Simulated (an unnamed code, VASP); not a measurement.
## One calculation of MnO, two programs

The input INCAR:

```
SYSTEM = MnO
PREC = Accurate ; ENCUT = 520
EDIFF = 1E-7 ; ISMEAR = 0
SIGMA = 0.05 ; LREAL = .False.
LASPH = .True. ; NELM = 150
ALGO = Normal ; ISIF = 2
LWAVE = .False. ; LCHARG = .True.
ISPIN = 2 ; MAGMOM = 5 -5 0 0
LORBIT = 11 ; LMAXMIX = 4
LDAU = .True. ; LDAUTYPE = 2
LDAUL = 2 -1 ; LDAUU = 3.9 0
LDAUJ = 0 0 ; LDAUPRINT = 1
GGA = PE ; LELF = .True.
LVHAR = .True. ; NBANDS = 31
```

Contents of KPOINTS:

```
Automatic mesh
0
Gamma
  12 12 6
  0 0 0
```

Contents of POSCAR:

```
MnO
1.0
    0.0000000000      2.2220003343      2.2220003343
    4.4440006686      2.2220003343      2.2220003343
    4.4440006686      4.4440006686      0.0000000000
Mn O
2 2
Direct
    0.0000000000      0.0000000000      0.0000000000
    0.0000000000      0.0000000000      0.5000000000
    0.5000000000      0.5000000000      0.0000000000
    0.5000000000      0.5000000000      0.5000000000
```

Input for the unnamed code:

```yaml
crystal:
  lattice:
    - [0.0, 2.2220003343, 2.2220003343]
    - [4.4440006686, 2.2220003343, 2.2220003343]
    - [4.4440006686, 4.4440006686, 0.0]
  atoms:
    - { symbol: Mn, position: [0.0, 0.0, 0.0], spin: 5.0 }
    - { symbol: O, position: [0.5, 0.5, 0.0] }
    - { symbol: Mn, position: [0.0, 0.0, 0.5], spin: -5.0 }
    - { symbol: O, position: [0.5, 0.5, 0.5] }
basis:
  ecutwfc: 420
  ecutrho_ratio: 4
kpoints:
  mp_grid: { grid: [12, 12, 6] }
hamiltonian:
  xc: pbe
  hubbard: { sites: [{ species: Mn, l: d, u_eff: 3.9 }] }
scf:
  occupations: { method: gaussian, width: 0.05 }
  lower_state_search: "off"
output:
  forces: true
  stress: true
  eigenvalues: true
  populations: true
  hubbard: { sites: [{ species: Mn, l: d }] }
magnetization:
  spin_polarized: true
checkpoint:
  read: start.run
  write: ck
  compress: false
  write_wavefunctions: false
  write_every: 100000
```

Alike in both runs: task single point; functional PBE; k mesh 12 × 12 × 6; occupations gaussian, width 0.05 eV; collinear spin; Hubbard terms Mn d U = 3.9 eV.

```csv
,VASP,unnamed code
version,VASP 6.6.1,unnamed code
potentials or method,"VASP PAW PBE potentials, release 64 (Mn_pv, O)","scalar-relativistic, plane waves, PAW"
plane-wave cutoff (eV),520,420
valence electrons in the cell,38,42
```

```tsv
	VASP	unnamed code	unnamed code less VASP
gap on the k mesh at the Fermi level (eV)	0.76	0.68	-0.075
least direct gap on the mesh (eV)	3.41	3.32	-0.088
pressure (GPa)	6.2	7.9	+1.78
net moment per atom (μB)	0.00	0.00	0.000
size of the moment on the site where the two differ most (μB)	4.61	4.26	-0.347
```

Site moments also hang on the region over which each program counts them. The programs project onto different local orbitals, so the same U acts differently, and such runs can settle in different states. VASP's potentials hold 38 valence electrons a cell and the unnamed code's 42, so a difference there can come from the potentials and not from the codes. The unnamed code's warnings: stability check not made.

Cost of the runs:

- unnamed code: 8 s of wall time on 4 threads of an Arm Neoverse N1, started by `dft run input.yaml --threads 4 --pin off --max-ram 9216MiB --backend cpu --events-out ev --progress --plain --runs-dir out`.

Each time is that of a single run on a shared host, so it is rough. A run may also have computed things that aren't shown. The unnamed code was a development build. These times show the scale of the cost.
